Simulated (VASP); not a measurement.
# F (C2/c) in VASP: a series of runs

Aim: see how the results for F move with the level of theory and the settings. Levels: PBE, r2SCAN. Tasks: single point.

Program: VASP 6.6.1. These are calculated values, not measurements. Logs are shortened: lines on timing, memory, paths and dates and some standing lists are left out, and cuts for length are marked.

## (1) The cell of the first run

It takes space group C2/c (No. 15, monoclinic). The conventional cell has a = 5.104 Å, b = 3.381 Å, c = 6.723 Å, α = 90.00°, β = 90.21°, γ = 90.00°. Within 1.9 Å of F (site symmetry 1) lie 1 F at 1.40 Å.

## (2) Single point, PBE (strain +3.7%)

Contents of INCAR:

```
SYSTEM = F
PREC = Accurate
ENCUT = 520
EDIFF = 1E-6
ISMEAR = -1
SIGMA = 0.02
LREAL = .False.
LASPH = .True.
NELM = 80
ALGO = Normal
ISIF = 2
LWAVE = .False.
LCHARG = .False.
GGA = PE
NBANDS = 22
```

Contents of KPOINTS:

```
Automatic mesh
0
Gamma
  10 10 4
  0 0 0
```

Contents of POSCAR:

```
F
1.0
    2.5498261645     -1.6906565810      0.1065262603
    2.5498261645      1.6906565810      0.1065262603
   -0.3057991709      0.0000000000      6.7156913273
F
4
Direct
    0.5901824491      0.9103147266      0.5938345469
    0.0896852734      0.4098175509      0.9061654531
    0.4098175509      0.0896852734      0.4061654531
    0.9103147266      0.5901824491      0.0938345469
```

Potentials or basis: VASP PAW PBE potentials, release 64 (F).

The run is started by

```sh
$ cat potpaw_PBE.64/F/POTCAR > POTCAR
$ mpirun -np 1 vasp_std > vasp.out
```

OUTCAR:

```text
SYSTEM = F
   PREC = Accurate
   ENCUT = 520
   EDIFF = 1E-6
   ISMEAR = -1
   LREAL = .False.
   LASPH = .True.
   NELM = 80
   ISIF = 2
   GGA = PE

 ion  position               nearest neighbor table
   1  0.590  0.910  0.594-   3 1.40
   2  0.090  0.410  0.906-   4 1.40
   3  0.410  0.090  0.406-   1 1.40
   4  0.910  0.590  0.094-   2 1.40

  LATTYP: Found a base centered monoclinic cell.
 ALAT       =     5.1041008271
 B/A-ratio  =     0.6624698995
 C/A-ratio  =     1.3171076035
 COS(beta)  =    -0.0037500124

  Lattice vectors:

 A1 = (   2.5498261645,  -1.6906565810,   0.1065262603)
 A2 = (   2.5498261645,   1.6906565810,   0.1065262603)
 A3 = (  -0.3057991709,   0.0000000000,   6.7156913273)

Analysis of symmetry for initial positions (statically):
=====================================================================
 Subroutine PRICEL returns:
 Original cell was already a primitive cell.

 Routine SETGRP: Setting up the symmetry group for a
 base centered monoclinic supercell.

 Subroutine GETGRP returns: Found  4 space group operations
 (whereof  2 operations were pure point group operations)
 out of a pool of  4 trial point group operations.

The static configuration has the point symmetry S_2 .
 The point group associated with its full space group is C_2h.

Analysis of symmetry for dynamics (positions and initial velocities):
=====================================================================
 Subroutine PRICEL returns:
 Original cell was already a primitive cell.

 Routine SETGRP: Setting up the symmetry group for a
 base centered monoclinic supercell.

 Subroutine GETGRP returns: Found  4 space group operations
 (whereof  2 operations were pure point group operations)
 out of a pool of  4 trial point group operations.

The dynamic configuration has the point symmetry S_2 .
 The point group associated with its full space group is C_2h.

 Subroutine INISYM returns: Found  4 space group operations
 (whereof  2 operations are pure point group operations),
 and found     1 'primitive' translations

----------------------------------------------------------------------------------------

                                     Primitive cell

  volume of cell :      58.0112

  direct lattice vectors                    reciprocal lattice vectors
     2.549826165 -1.690656581  0.106526260     0.195719471 -0.295743089  0.008912091
     2.549826165  1.690656581  0.106526260     0.195719471  0.295743089  0.008912091
    -0.305799171  0.000000000  6.715691327    -0.006209119  0.000000000  0.148622265

  length of vectors
     3.061254806  3.061254806  6.722650008     0.354752747  0.354752747  0.148751910

  position of ions in fractional coordinates (direct lattice)
     0.590182449  0.910314727  0.593834547
     0.089685273  0.409817551  0.906165453
     0.409817551  0.089685273  0.406165453
     0.910314727  0.590182449  0.093834547

  ion indices of the primitive-cell ions
   primitive index   ion index
                 1           1
                 2           2
                 3           3
                 4           4

----------------------------------------------------------------------------------------

 KPOINTS: Automatic mesh

Automatic generation of k-mesh.
 Grid dimensions read from file:
 generate k-points for:   10   10    4

 Generating k-lattice:

  Cartesian coordinates                     Fractional coordinates (reciprocal lattice)
     0.019571947 -0.029574309  0.000891209     0.100000000  0.000000000 -0.000000000
     0.019571947  0.029574309  0.000891209     0.000000000  0.100000000 -0.000000000
    -0.001552280  0.000000000  0.037155566     0.000000000  0.000000000  0.250000000

  Length of vectors
     0.035475275  0.035475275  0.037187978

  Shift w.r.t. Gamma in fractional coordinates (k-lattice)
     0.000000000  0.000000000  0.000000000

 Subroutine IBZKPT returns following result:
 ===========================================

 Found    117 irreducible k-points:

 Following reciprocal coordinates:
            Coordinates               Weight
  0.000000  0.000000  0.000000      1.000000
  0.100000  0.000000  0.000000      4.000000
  0.200000  0.000000  0.000000      4.000000
  0.300000 -0.000000  0.000000      4.000000
  0.400000 -0.000000  0.000000      4.000000
  0.500000  0.000000  0.000000      2.000000
[... 16 lines left out ...]
  0.300000  0.300000  0.000000      2.000000
  0.400000  0.300000  0.000000      4.000000
 [... further k-points ...]
   k-points           NKPTS =    117   k-points in BZ     NKDIM =    117   number of bands    NBANDS=     22
   number of dos      NEDOS =    301   number of ions     NIONS =      4
   total plane-waves  NPLWV =  28800
   dimension x,y,z NGX =    24 NGY =   24 NGZ =   50
   dimension x,y,z NGXF=    48 NGYF=   48 NGZF=  100
   ions per type =               4
   NGX,Y,Z   is equivalent  to a cutoff of  13.03, 13.03, 12.36 a.u.
   NGXF,Y,Z  is equivalent  to a cutoff of  26.07, 26.07, 24.73 a.u.
 SYSTEM =  F
   PREC   = accura    normal or accurate (medium, high low for compatibility)
   ISTART =      0    job   : 0-new  1-cont  2-samecut
   ICHARG =      2    charge: 1-file 2-atom 10-const
   ISPIN  =      1    spin polarized calculation?
   LNONCOLLINEAR =      F non collinear calculations
   LSORBIT =      F    spin-orbit coupling
   LASPH  =      T    aspherical Exc in radial PAW
   ENCUT  =  520.0 eV  38.22 Ry    6.18 a.u.   5.69  5.69 12.50*2*pi/ulx,y,z
   NELM   =     80;   NELMIN=  2; NELMDL= -5     # of ELM steps
   EDIFF  = 0.1E-05   stopping-criterion for ELM
   LREAL  =      F    real-space projection
   EDIFFG = 0.1E-04   stopping-criterion for IOM
   NSW    =      0    number of steps for IOM
   IBRION =     -1    ionic relax: 0-MD 1-quasi-New 2-CG
   NFREE  =      0    steps in history (QN), initial steepest desc. (CG)
   ISIF   =      2    stress and relaxation
   ISYM   =      2    0-nonsym 1-usesym 2-fastsym
   POTIM  = 0.5000    time-step for ionic-motion
   TEBEG  =    0.0;   TEEND  =   0.0 temperature during run
   PSTRESS=    0.0 pullay stress
   NELECT =      28.0000    total number of electrons
   NUPDOWN=      -1.0000    fix difference up-down
   EMIN   =  10.00;   EMAX   =-10.00  energy-range for DOS
   EFERMI =   0.00;   METHOD = LEGACY
   ISMEAR =    -1;   SIGMA  =   0.02  broadening in eV -4-tet -1-fermi 0-gaus
   EFERMI_NEDOS =   21; number of points for ismear=-14 and -15
   IALGO  =     38    algorithm
   IMIX   =      4    mixing-type and parameters
     AMIX     =   0.40;   BMIX     =  1.00
     AMIX_MAG =   1.60;   BMIX_MAG =  1.00
  volume/ion in A,a.u.               =      14.50        97.87
  Fermi-wavevector in a.u.,A,eV,Ry     =   1.284173  2.426735 22.437366  1.649100
  Thomas-Fermi vector in A             =   2.416382
   LORBIT       =      0    0 simple, 1 ext, 2 COOP (PROOUT), +10 PAW based schemes
   GGA     = PE    functional components
   LHFCALC =     F    Hartree Fock is set to
   AEXX    =    0.0000 exact exchange contribution
   IVDW    =     0    specifies the selected vdW correction
   LEPSILON=     F    determine dielectric tensor
   LRPA    =     F    only Hartree local field effects (RPA)
 non-spin polarized calculation
  energy-cutoff  :      520.00
  volume of cell :       58.01
 maximum number of plane-waves:      1580
   NGX = 11   NGY = 11   NGZ = 25

 number of electron      27.9999998 magnetization

 Free energy of the ion-electron system (eV)
  ---------------------------------------------------
  ext. energy  EPLUGINS =         0.00000000
  ---------------------------------------------------
  free energy    TOTEN  =        -7.23432686 eV

  energy without entropy =       -7.23432686  energy(sigma->0) =       -7.23432686

 E-fermi :  -4.2310     XC(G=0):  -8.0614

 val. band max:       -4.6789380814   @ k =   0.0000   0.0000   0.0000
 cond. band min:      -1.6865349010   @ k =   0.0000   0.0000   0.0000
 fundamental gap:      2.9924031804
 Fermi energy:        -4.2310495883

 k-point     1 :       0.0000    0.0000    0.0000
  band No.  band energies     occupation
      1     -29.9018      2.00000
      2     -29.7727      2.00000
      3     -23.3930      2.00000
      4     -23.0083      2.00000
      5     -11.4334      2.00000
      6     -10.6044      2.00000
[... 14 lines left out ...]
     21      15.7750      0.00000
     22      16.9966      0.00000

 k-point     2 :       0.1000    0.0000    0.0000
  band No.  band energies     occupation
      1     -29.8875      2.00000
      2     -29.7645      2.00000
      3     -23.3810      2.00000
      4     -23.0144      2.00000
      5     -11.4183      2.00000
      6     -10.6227      2.00000
[... 14 lines left out ...]
     21      15.8557      0.00000
     22      15.8798      0.00000

 k-point     3 :       0.2000    0.0000    0.0000
  band No.  band energies     occupation
      1     -29.8486      2.00000
      2     -29.7434      2.00000
      3     -23.3455      2.00000
      4     -23.0342      2.00000
      5     -11.3724      2.00000
      6     -10.6780      2.00000
[... 14 lines left out ...]
     21      14.7770      0.00000
     22      16.0942      0.00000
[... 476 lines left out ...]
 k-point    23 :       0.3000    0.3000    0.0000
  band No.  band energies     occupation
      1     -29.7878      2.00000
      2     -29.6809      2.00000
      3     -23.2957      2.00000
      4     -22.9821      2.00000
      5     -11.3002      2.00000
      6     -10.6455      2.00000
[... 14 lines left out ...]
     21      14.2566      0.00000
     22      15.0971      0.00000

 k-point    24 :       0.4000    0.3000    0.0000
  band No.  band energies     occupation
      1     -29.7587      2.00000
      2     -29.6620      2.00000
      3     -23.2695      2.00000
      4     -22.9885      2.00000
      5     -11.2564      2.00000
      6     -10.6753      2.00000
[... 14 lines left out ...]
     21      13.3635      0.00000
     22      14.5804      0.00000

 [... further k-points ...]

------------------------ aborting loop because EDIFF is reached ----------------------------------------

  FORCE on cell =-STRESS in cart. coord.  units (eV):
  Direction    XX          YY          ZZ          XY          YZ          ZX
  --------------------------------------------------------------------------------------
  -------------------------------------------------------------------------------------
  Total        0.4073056      0.8375322      2.4467157      0.0000000      0.0000000     -0.0879548
  in kB       11.2491294     23.1312966     67.5743700      0.0000000      0.0000000     -2.4291706
  external PRESSURE =      33.9849320 kB  Pullay stress =       0.0000000 kB

 VOLUME and BASIS-vectors are now :
 -----------------------------------------------------------------------------
  energy-cutoff  :      520.00
  volume of cell :       58.01
      direct lattice vectors                 reciprocal lattice vectors
     2.549826165 -1.690656581  0.106526260     0.195719471 -0.295743089  0.008912091
     2.549826165  1.690656581  0.106526260     0.195719471  0.295743089  0.008912091
    -0.305799171  0.000000000  6.715691327    -0.006209119  0.000000000  0.148622265

 POSITION                                       TOTAL-FORCE (eV/Angst)
 -----------------------------------------------------------------------------------
      3.64441      0.54123      4.14785        -0.039426     -0.422109      0.908292
      0.99654      0.54123      6.13874         0.039426     -0.422109     -0.908292
      1.14944     -0.54123      2.78089         0.039426      0.422109     -0.908292
      3.79731     -0.54123      0.79001        -0.039426      0.422109      0.908292
 -----------------------------------------------------------------------------------
    total drift:                                0.000000     -0.000000      0.000000

  FREE ENERGIE OF THE ION-ELECTRON SYSTEM (eV)
  ---------------------------------------------------
  free  energy   TOTEN  =        -7.2343268629 eV

  energy  without entropy=       -7.2343268629  energy(sigma->0) =       -7.23432686
```

It took 2.6 min on 1 thread of Intel Xeon 8259CL, shared host; peak memory 0.23 GiB.

Results:

```
Free energy            : -7.2343 eV
Pressure               : 3.4 GPa
Largest force          : 1.002 eV/Å
Band gap on the k mesh : 2.99 eV
```

Forces on the atoms (eV/Å):
```
F   -0.039 -0.422  0.908
F    0.039 -0.422 -0.908
F    0.039  0.422 -0.908
F   -0.039  0.422  0.908
```

Levels at points of the mesh, in eV from the valence-band top:
| k point | band 10 | band 11 | band 12 | band 13 | band 14 | band 15 | band 16 | band 17 | band 18 | band 19 |
| --- | --- | --- | --- | --- | --- | --- | --- | --- | --- | --- |
| (0.00, 0.00, 0.00) | -3.17 | -0.39 | -0.15 | -0.02 | 0.00 | 2.99 | 3.95 | 9.53 | 12.08 | 13.09 |
| (0.50, 0.00, 0.00) | -3.39 | -0.44 | -0.44 | -0.08 | -0.08 | 3.58 | 3.58 | 14.14 | 14.15 | 16.05 |
| (0.50, 0.50, 0.00) | -3.56 | -0.76 | -0.54 | -0.19 | -0.18 | 3.30 | 3.85 | 14.56 | 15.04 | 15.83 |
| (0.00, 0.00, 0.50) | -3.18 | -0.29 | -0.29 | -0.01 | -0.01 | 3.45 | 3.45 | 10.45 | 10.45 | 15.66 |
| (0.50, 0.00, 0.50) | -3.40 | -0.39 | -0.39 | -0.05 | -0.04 | 3.55 | 3.55 | 14.54 | 14.54 | 14.81 |
| (0.50, 0.50, 0.50) | -3.61 | -0.45 | -0.45 | -0.38 | -0.38 | 3.57 | 3.57 | 15.02 | 15.02 | 15.57 |

Caveat: the cell differs from its parent crystal (strain +3.7%); the stress differs along the axes, from 1 to 7 GPa; this functional lacks dispersion, which holds the molecules together, so the pressure and a relaxed volume are unreliable; forces of over 1 eV/Å act on the atoms, so gaps and moduli don't describe the material at rest.

## (3) Single point, r2SCAN (biaxial xy strain -1.9%)

Contents of POSCAR:

```
F
1.0
    2.4131009888     -1.6000012565      0.1027353268
    2.4131009888      1.6000012565      0.1027353268
   -0.2894017999      0.0000000000      6.4767010582
F
4
Direct
    0.5961378966      0.9038635765      0.5971035970
    0.0961364235      0.4038621034      0.9028964030
    0.4038621034      0.0961364235      0.4028964030
    0.9038635765      0.5961378966      0.0971035970
```

Contents of INCAR.step1:

```
SYSTEM = F
PREC = Accurate ; ENCUT = 520
ISMEAR = 0 ; SIGMA = 0.01
LREAL = .False. ; LASPH = .True.
NELM = 80 ; NBANDS = 22
GGA = PE ; ALGO = Normal
EDIFF = 1E-4 ; LWAVE = .True.
LCHARG = .False.
```

Contents of INCAR.step2:

```
SYSTEM = F
PREC = Accurate ; ENCUT = 520
EDIFF = 1E-7 ; ISMEAR = 0
SIGMA = 0.01 ; LREAL = .False.
LASPH = .True. ; NELM = 80
ALGO = Normal ; ISIF = 2
LWAVE = .False. ; LCHARG = .True.
METAGGA = R2SCAN ; LMIXTAU = .True.
LELF = .True. ; LVHAR = .True.
NBANDS = 22 ; ISTART = 1
```

KPOINTS is that of step 2.

Potentials or basis: VASP PAW PBE potentials, release 64 (F).

The run is started by

```sh
$ cat potpaw_PBE.64/F/POTCAR > POTCAR
$ cp INCAR.step1 INCAR
$ mpirun -np 1 vasp_std > vasp.out
$ cp INCAR.step2 INCAR
$ mpirun -np 1 vasp_std > vasp.out
```

Run time: 8.4 min. Hardware: 1 thread of Intel Xeon 8259CL, shared host; peak memory 0.22 GiB.

The run converged. Its results:

* Free energy: -12.4432 eV
* Pressure: 2.2 GPa
* Largest force: 0.544 eV/Å
* Band gap on the k mesh: 3.68 eV

Forces in eV/Å, atoms in the order of the input:
```
F   -0.021 -0.236  0.490
F    0.021 -0.236 -0.490
F    0.021  0.236 -0.490
F   -0.021  0.236  0.490
```

Stress tensor (GPa, compression positive):
```
 0.75  0.00 -0.15
 0.00  1.50  0.00
-0.15  0.00  4.29
```

Levels at points of the mesh, in eV from the valence-band top:
| k point | band 10 | band 11 | band 12 | band 13 | band 14 | band 15 | band 16 | band 17 | band 18 | band 19 |
| --- | --- | --- | --- | --- | --- | --- | --- | --- | --- | --- |
| (0.00, 0.00, 0.00) | -3.13 | -0.52 | -0.21 | -0.02 | 0.00 | 3.68 | 4.86 | 11.20 | 13.73 | 15.17 |
| (0.50, 0.00, 0.00) | -3.42 | -0.62 | -0.62 | -0.11 | -0.10 | 4.40 | 4.40 | 16.26 | 16.27 | 18.24 |
| (0.50, 0.50, 0.00) | -3.63 | -1.06 | -0.72 | -0.27 | -0.27 | 4.04 | 4.73 | 16.79 | 17.04 | 17.73 |
| (0.00, 0.00, 0.50) | -3.14 | -0.40 | -0.40 | -0.01 | -0.01 | 4.25 | 4.25 | 12.18 | 12.18 | 17.64 |
| (0.50, 0.00, 0.50) | -3.44 | -0.53 | -0.53 | -0.06 | -0.05 | 4.35 | 4.35 | 16.55 | 16.55 | 17.11 |
| (0.50, 0.50, 0.50) | -3.70 | -0.64 | -0.64 | -0.52 | -0.52 | 4.38 | 4.38 | 17.21 | 17.21 | 17.49 |

Caveat: the cell differs from its parent crystal (biaxial xy strain -1.9%); the PAW data sets were made with another functional, which shifts forces and pressure a little.

## (4) Single point, r2SCAN (strain -0.6%)

Contents of POSCAR:

```
F
1.0
    2.4433477453     -1.6200563013      0.1020778207
    2.4433477453      1.6200563013      0.1020778207
   -0.2930292759      0.0000000000      6.4352501714
F
4
Direct
    0.5975522268      0.9025922744      0.5970965154
    0.0974077256      0.4024477732      0.9029034846
    0.4024477732      0.0974077256      0.4029034846
    0.9025922744      0.5975522268      0.0970965154
```

Contents of INCAR.step1:

```
SYSTEM = F
PREC = Accurate
ENCUT = 520
ISMEAR = 0
SIGMA = 0.01
LREAL = .FALSE.
LASPH = .TRUE.
NELM = 80
NBANDS = 22
GGA = PE
ALGO = Normal
EDIFF = 1E-4
LWAVE = .TRUE.
LCHARG = .FALSE.
```

Contents of INCAR.step2:

```
SYSTEM = F
PREC = Accurate
ENCUT = 520
EDIFF = 1E-6
ISMEAR = 0
SIGMA = 0.01
LREAL = .FALSE.
LASPH = .TRUE.
NELM = 80
ALGO = Normal
ISIF = 2
LWAVE = .FALSE.
LCHARG = .FALSE.
METAGGA = R2SCAN
LMIXTAU = .TRUE.
NBANDS = 22
ISTART = 1
```

Contents of KPOINTS:

```
regular mesh
0
G
  10 10 4
  0 0 0
```

The run is started by

```sh
$ cat potpaw_PBE.64/F/POTCAR > POTCAR
$ cp INCAR.step1 INCAR
$ mpirun -np 1 vasp_std > vasp.out
$ cp INCAR.step2 INCAR
$ mpirun -np 1 vasp_std > vasp.out
```

Wall time 7.8 min (1 thread of Intel Xeon 8259CL, shared host); peak memory 0.22 GiB.

Results (log left out):

```
Free energy            : -12.4505 eV
Pressure               : 1.9 GPa
Largest force          : 0.546 eV/Å
Band gap on the k mesh : 3.74 eV
```

Forces on the atoms (eV/Å):
```
F   -0.021 -0.245  0.488
F    0.021 -0.245 -0.488
F    0.021  0.245 -0.488
F   -0.021  0.245  0.488
```

Stress tensor (GPa, compression positive):
```
 0.32  0.00 -0.16
 0.00  1.29  0.00
-0.16  0.00  4.15
```

Levels at points of the mesh, in eV from the valence-band top:
```
           k point  band 10  band 11  band 12  band 13  band 14  band 15  band 16  band 17  band 18  band 19
(0.00, 0.00, 0.00)    -3.14    -0.51    -0.19    -0.02     0.00     3.74     4.87    11.12    13.71    15.14
(0.50, 0.00, 0.00)    -3.42    -0.56    -0.55    -0.10    -0.09     4.43     4.43    16.09    16.09    18.14
(0.50, 0.50, 0.00)    -3.62    -0.98    -0.69    -0.24    -0.21     4.08     4.73    16.59    16.96    17.68
(0.00, 0.00, 0.50)    -3.16    -0.39    -0.39    -0.01    -0.01     4.28     4.28    12.11    12.11    17.67
(0.50, 0.00, 0.50)    -3.44    -0.48    -0.47    -0.04    -0.04     4.38     4.38    16.39    16.40    16.92
(0.50, 0.50, 0.50)    -3.67    -0.57    -0.57    -0.49    -0.49     4.40     4.40    17.03    17.03    17.43
```

Caveat: the cell differs from its parent crystal (strain -0.6%); the PAW data sets were made with another functional, which shifts forces and pressure a little. A k mesh can miss the band edges.

## (5) Overview

| level | cell | smearing | gap on the mesh (eV) | pressure (GPa) | largest force (eV/Å) |
| --- | --- | --- | --- | --- | --- |
| PBE | a = 3.061, b = 3.061, c = 6.723 Å, angles 90.2, 90.2, 67.0°, 4 atoms, strain +3.7% | fermi-dirac 0.02 eV | 2.99 | 3.4 | 1.00 |
| r2SCAN | a = 2.897, b = 2.897, c = 6.483 Å, angles 90.1, 90.1, 67.0°, 4 atoms, biaxial xy strain -1.9% | gaussian 0.01 eV | 3.68 | 2.2 | 0.54 |
| r2SCAN | a = 2.933, b = 2.933, c = 6.442 Å, angles 90.2, 90.2, 67.0°, 4 atoms, strain -0.6% | gaussian 0.01 eV | 3.74 | 1.9 | 0.55 |

Alike in all rows: task single point; potentials or basis VASP PAW PBE potentials, release 64 (F); no spin polarisation; k mesh 10 × 10 × 4; cutoff (eV) 520.

Caveats: the PAW data sets were made with another functional, which shifts forces and pressure a little (at least some runs); the stress differs along the axes, from 1 to 7 GPa (at least some runs); this functional lacks dispersion, which holds the molecules together, so the pressure and a relaxed volume are unreliable (at least some runs); forces of over 1 eV/Å act on the atoms, so gaps and moduli don't describe the material at rest (at least some runs).

Absolute energies hang on the potentials; compare differences alone.
